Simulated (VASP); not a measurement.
Write the native input for VASP 6.6.1 that does the following.

```
Task                   : relaxation of cell and atoms
Functional             : PBE
Potentials or basis    : VASP PAW PBE potentials, release 64 (Sn_d, Te, As)
Cutoff                 : 500 eV
k mesh                 : 8 × 8 × 8
Occupations            : gaussian, width 0.1 eV
Spin                   : no spin polarisation
Dipole correction      : no
Further INCAR settings : ALGO = Normal; EDIFF = 1e-07; IBRION = 2; EDIFFG = -0.01; NSW = 100; ISIF = 3
```

The structure of SnTe3As lies in POSCAR:

```
SnTe3As
1.0
    5.6590720923      0.0000000000      0.0000000000
    0.0000000000      5.6590720923      0.0000000000
    0.0000000000      0.0000000000      5.6590720923
Sn Te As
1 3 1
Direct
    0.0000000000      0.0000000000      0.0000000000
    0.5000000000      0.0000000000      0.0000000000
    0.0000000000      0.5000000000      0.0000000000
    0.0000000000      0.0000000000      0.5000000000
    0.5000000000      0.5000000000      0.5000000000
```

The cell was generated, and may not be a known phase.

These files were run (other wordings do the same):

INCAR

```
SYSTEM = SnTe3As
PREC     = Accurate       ! precision mode
ENCUT    = 500            ! plane-wave cutoff, eV
EDIFF    = 1E-7           ! SCF threshold, eV
ISMEAR   = 0              ! smearing method
SIGMA    = 0.1            ! smearing width, eV
LREAL    = .False.        ! projectors in reciprocal space
LASPH    = .True.         ! aspherical terms in the spheres
NELM     = 120            ! most SCF steps
ALGO     = Normal         ! electronic algorithm
ISIF     = 3              ! what is computed and relaxed
LWAVE    = .False.        ! write WAVECAR
LCHARG   = .False.        ! write CHGCAR
GGA      = PE             ! functional
IBRION   = 2              ! ionic algorithm
NSW      = 100            ! ionic steps
EDIFFG   = -0.01          ! ionic threshold
GGA_COMPAT= .False.      
NELMIN   = 4
```

KPOINTS

```
regular mesh
0
Gamma
  8 8 8
  0 0 0
```

Potentials or basis: VASP PAW PBE potentials, release 64 (Sn_d, Te, As).

The run is started by

```bash
$ cat potpaw_PBE.64/Sn_d/POTCAR potpaw_PBE.64/Te/POTCAR potpaw_PBE.64/As/POTCAR > POTCAR
$ mpirun -np 1 vasp_std > vasp.out
```

Results of the run:

```json
{
 "Relaxed volume": "35.93 Å³/atom",
 "Relaxed cell": "a = 5.642 Å, b = 5.642 Å, c = 5.642 Å, α = 90.00°, β = 90.00°, γ = 90.00°",
 "Space group after relaxing (to 0.1 Å)": "Pm-3m (No. 221)",
 "Energy gained by relaxing": "0.2 meV/atom",
 "Ionic steps": "2",
 "Pressure after relaxing": "0.0 GPa",
 "Band gap on the k mesh": "zero (an odd number of electrons rules out a gap without spin polarisation)"
}
```

Caveat: spin-orbit coupling is left out, which moves the levels of the heavy elements; an odd number of electrons without spin polarisation forces a metal; a magnetic or distorted state may lie lower.

It took 9.9 min on 1 thread of Intel Xeon 8259CL, on a shared host, peak memory 0.33 GiB.
